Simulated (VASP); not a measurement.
# Zr3MoSeS (an interface model) in VASP: single point with LDA

Aim: the single point of Zr3MoSeS (an interface model) with LDA.

Program: VASP 6.6.1. These are calculated values, not measurements. Logs are shortened: lines on timing, memory, paths and dates and some standing lists are left out, and cuts for length are marked.

### 1 The cell of the first run

The cell holds layers of an interface, 6 atoms: a = 3.181 Å, b = 3.181 Å, c = 24.954 Å, α = 90.00°, β = 90.00°, γ = 120.00°.

### 2 Single point, LDA

File INCAR:

```
  PREC = Accurate
  ENCUT = 400
  EDIFF = 1E-6
  ISMEAR = 1
  SIGMA = 0.1
  LREAL = F
  LASPH = T
  NELM = 120
  ALGO = Normal
  ISIF = 2
  LWAVE = F
  LCHARG = F
  LDIPOL = T
  IDIPOL = 3
  DIPOL = 0.5 0.5 0.513
  GGA = CA
  NBANDS = 40
  GGA_COMPAT = F
  NELMDL = -8
```

File KPOINTS:

```
regular mesh
0
Gamma
  12 12 1
```

File POSCAR:

```
Zr3MoSeS
1.0
    3.1813233503      0.0000000000      0.0000000000
   -1.5906616752      2.7551068390      0.0000000000
    0.0000000000      0.0000000000     24.9540814757
Zr S Mo Se
3 1 1 1
Direct
    0.3333333333      0.6666666667      0.2805152338
    0.6666666667      0.3333333333      0.3764181654
    0.3333333333      0.6666666667      0.4787464344
    0.3333333333      0.6666666667      0.5836697145
    1.0000000000      0.0000000000      0.6462341085
    0.3333333333      0.6666666667      0.7139909361
```

Potentials or basis: VASP PAW LDA potentials, release 64 (Zr_sv, S, Mo_sv, Se).

The run is started by

```bash
$ cat potpaw_LDA.64/Zr_sv/POTCAR potpaw_LDA.64/S/POTCAR potpaw_LDA.64/Mo_sv/POTCAR potpaw_LDA.64/Se/POTCAR > POTCAR
$ mpirun -np 1 vasp_std > vasp.out
```

OUTCAR:

```text
PREC = Accurate
   ENCUT = 400
   EDIFF = 1E-6
   ISMEAR = 1
   LREAL = F
   LASPH = T
   NELM = 120
   ISIF = 2
   GGA = CA
   NELMDL = -8

 ion  position               nearest neighbor table
   1  0.333  0.667  0.281-   2 3.02   2 3.02   2 3.02
   2  0.667  0.333  0.376-   1 3.02   1 3.02   1 3.02   3 3.15   3 3.15   3 3.15
   3  0.333  0.667  0.479-   4 2.62   2 3.15   2 3.15   2 3.15
   4  0.333  0.667  0.584-   5 2.41   5 2.41   5 2.41   3 2.62
   5  0.000  0.000  0.646-   4 2.41   4 2.41   4 2.41   6 2.50   6 2.50   6 2.50
   6  0.333  0.667  0.714-   5 2.50   5 2.50   5 2.50

  LATTYP: Found a hexagonal cell.
 ALAT       =     3.1813233503
 C/A-ratio  =     7.8439311972

  Lattice vectors:

 A1 = (   3.1813233503,   0.0000000000,   0.0000000000)
 A2 = (  -1.5906616752,   2.7551068390,   0.0000000000)
 A3 = (   0.0000000000,   0.0000000000,  24.9540814757)

Analysis of symmetry for initial positions (statically):
=====================================================================
 Subroutine PRICEL returns:
 Original cell was already a primitive cell.

 Routine SETGRP: Setting up the symmetry group for a
 hexagonal supercell.

 Subroutine GETGRP returns: Found  6 space group operations
 (whereof  6 operations were pure point group operations)
 out of a pool of 24 trial point group operations.

The static configuration has the point symmetry C_3v.

Analysis of symmetry for dynamics (positions and initial velocities):
=====================================================================
 Subroutine PRICEL returns:
 Original cell was already a primitive cell.

 Routine SETGRP: Setting up the symmetry group for a
 hexagonal supercell.

 Subroutine GETGRP returns: Found  6 space group operations
 (whereof  6 operations were pure point group operations)
 out of a pool of 24 trial point group operations.

The dynamic configuration has the point symmetry C_3v.

 Subroutine INISYM returns: Found  6 space group operations
 (whereof  6 operations are pure point group operations),
 and found     1 'primitive' translations

----------------------------------------------------------------------------------------

                                     Primitive cell

  volume of cell :     218.7197

  direct lattice vectors                    reciprocal lattice vectors
[... 98 lines left out ...]
   TEBEG  =    0.0;   TEEND  =   0.0 temperature during run
   PSTRESS=    0.0 pullay stress
   NELECT =      62.0000    total number of electrons
   NUPDOWN=      -1.0000    fix difference up-down
   EMIN   =  10.00;   EMAX   =-10.00  energy-range for DOS
   EFERMI =   0.00;   METHOD = LEGACY
   ISMEAR =     1;   SIGMA  =   0.10  broadening in eV -4-tet -1-fermi 0-gaus
   EFERMI_NEDOS =   21; number of points for ismear=-14 and -15
   IALGO  =     38    algorithm
   IMIX   =      4    mixing-type and parameters
     AMIX     =   0.40;   BMIX     =  1.00
     AMIX_MAG =   1.60;   BMIX_MAG =  1.00
  volume/ion in A,a.u.               =      36.45       246.00
  Fermi-wavevector in a.u.,A,eV,Ry     =   1.075415  2.032240 15.735376  1.156518
  Thomas-Fermi vector in A             =   2.211271
   LORBIT       =      0    0 simple, 1 ext, 2 COOP (PROOUT), +10 PAW based schemes
   GGA     = CA    functional components
   LHFCALC =     F    Hartree Fock is set to
   AEXX    =    0.0000 exact exchange contribution
   IVDW    =     0    specifies the selected vdW correction
   LEPSILON=     F    determine dielectric tensor
   LRPA    =     F    only Hartree local field effects (RPA)
 non-spin polarized calculation
 Methfessel and Paxton  Order N= 1 SIGMA  =   0.10
  energy-cutoff  :      400.00
  volume of cell :      218.72
 maximum number of plane-waves:      4003
 NGX is ok and might be reduce to    24
   NGX = 11   NGY = 11   NGZ = 81

 dipolmoment           0.000000      0.000000      0.002706 electrons x Angstroem

 number of electron      61.9999997 magnetization

 dipolmoment           0.000000      0.000000     -0.008157 electrons x Angstroem

 Free energy of the ion-electron system (eV)
  ---------------------------------------------------
  ext. energy  EPLUGINS =         0.00000000
  ---------------------------------------------------
  free energy    TOTEN  =       -50.18948231 eV

  energy without entropy =      -50.18892923  energy(sigma->0) =      -50.18929795

 E-fermi :   2.9145     XC(G=0):  -6.9296

 val. band max:        2.9033465879   @ k =   0.0000   0.0000   0.0000
 cond. band min:       2.9176305007   @ k =   0.4167   0.0000   0.0000
 fundamental gap:      0.0142839128
 Fermi energy:         2.9144530696

 k-point     1 :       0.0000    0.0000    0.0000
  band No.  band energies     occupation
      1     -58.6129      2.00000
      2     -45.5698      2.00000
      3     -45.4908      2.00000
      4     -45.1051      2.00000
      5     -33.0046      2.00000
      6     -32.7506      2.00000
[... 806 lines left out ...]
     39       5.1780      0.00000
     40       6.3372      0.00000

------------------------ aborting loop because EDIFF is reached ----------------------------------------

 vacuum level on the upper side and lower side of the slab       (xc-potential included)        -0.314        -0.187

  FORCE on cell =-STRESS in cart. coord.  units (eV):
  Direction    XX          YY          ZZ          XY          YZ          ZX
  --------------------------------------------------------------------------------------
  -------------------------------------------------------------------------------------
  Total       -2.8325128     -2.8325128      0.0432723      0.0000000      0.0000000      0.0000000
  in kB      -20.7488782    -20.7488782      0.3169804      0.0000000      0.0000000      0.0000000
  external PRESSURE =     -13.7269253 kB  Pullay stress =       0.0000000 kB

 VOLUME and BASIS-vectors are now :
 -----------------------------------------------------------------------------
  energy-cutoff  :      400.00
  volume of cell :      218.72
      direct lattice vectors                 reciprocal lattice vectors
     3.181323350  0.000000000  0.000000000     0.314334599  0.181481165  0.000000000
    -1.590661675  2.755106839  0.000000000     0.000000000  0.362962331  0.000000000
     0.000000000  0.000000000 24.954081476     0.000000000  0.000000000  0.040073605

 POSITION                                       TOTAL-FORCE (eV/Angst)
 -----------------------------------------------------------------------------------
     -0.00000      1.83674      7.00000        -0.000000     -0.000000     -0.006324
      1.59066      0.91837      9.39317        -0.000000     -0.000000     -0.002813
     -0.00000      1.83674     11.94668         0.000000     -0.000000     -0.003632
     -0.00000      1.83674     14.56494        -0.000000     -0.000000     -0.022848
      0.00000      0.00000     16.12618         0.000000      0.000000     -0.041783
     -0.00000      1.83674     17.81699        -0.000000     -0.000000      0.077400
 -----------------------------------------------------------------------------------
    total drift:                                0.000000     -0.000000      0.001823

  FREE ENERGIE OF THE ION-ELECTRON SYSTEM (eV)
  ---------------------------------------------------
  free  energy   TOTEN  =       -50.1894823114 eV

  energy  without entropy=      -50.1889292337  energy(sigma->0) =      -50.18929795

 vacuum level on the upper side and lower side of the slab         7.115         7.227
```

stdout:

```text
POSCAR found type information on POSCAR ZrS MoSe
 POSCAR found :  4 types and       6 ions
 scaLAPACK will be used
 LDA part: xc-table for (Slater(with rela. corr.)+CA(PZ))
 , standard interpolation
 POSCAR, INCAR and KPOINTS ok, starting setup
 FFT: planning ... GRIDC
 FFT: planning ... GRID_SOFT
 FFT: planning ... GRID
 WAVECAR not read
 entering main loop
```

Run time: 8.3 min. Hardware: 1 thread of Intel Xeon 8481C, shared host; peak memory 0.31 GiB.

What came out:

| Item | Value |
| --- | --- |
| Free energy | -50.1895 eV |
| Largest force | 0.077 eV/Å |
| Band gap on the k mesh | zero (bands 31 and 32 overlap by 1.15 eV) |

Forces in eV/Å, atoms in the order of the input:
```
Zr   0.000  0.000 -0.006
Zr   0.000  0.000 -0.003
Zr   0.000  0.000 -0.004
S    0.000  0.000 -0.023
Mo   0.000  0.000 -0.042
Se   0.000  0.000  0.077
```

Levels at points of the mesh, in eV from the Fermi level:
| k point | band 28 | band 29 | band 30 | band 31 | band 32 | band 33 | band 34 | band 35 |
| --- | --- | --- | --- | --- | --- | --- | --- | --- |
| (0.00, 0.00, 0.00) | -1.84 | -0.01 | 0.86 | 0.86 | 0.90 | 0.98 | 0.98 | 1.25 |
| (0.50, 0.00, 0.00) | -1.99 | -1.40 | -0.83 | 0.01 | 0.99 | 1.06 | 1.14 | 1.50 |
